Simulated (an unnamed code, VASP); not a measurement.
**CsRh: VASP beside the unnamed code**

```
CELL_PARAMETERS angstrom
0.00000 3.34590 3.34590
3.34590 0.00000 3.34590
3.34590 3.34590 0.00000
ATOMIC_POSITIONS crystal
Cs 0.00000 0.00000 0.00000
Rh 0.50000 0.50000 0.50000
```

Alike in both runs: task single point; functional PBE0; k mesh 3 × 3 × 3; occupations methfessel-paxton of order 1, width 0.0212 eV; no spin polarisation.

|  | VASP | unnamed code |
| --- | --- | --- |
| version | VASP 6.6.1 | unnamed code |
| potentials or method | VASP PAW PBE potentials, release 64 (Cs_sv, Rh_pv) | PAW plane waves |
| plane-wave cutoff (eV) | 400 | 420 |
| valence electrons in the cell | 24 | 26 |

```csv
,VASP,unnamed code,unnamed code less VASP
pressure (GPa),-4.5,-4.2,+0.31
```

VASP's potentials hold 24 valence electrons a cell and the unnamed code's 26, so a difference there can come from the potentials and not from the codes. The unnamed code's warnings: filled band counts differ across k points, stress exchange threshold loose, stress scf threshold loose.

The k mesh is coarse, so the values compare programs but aren't converged. Spin-orbit coupling is off throughout.
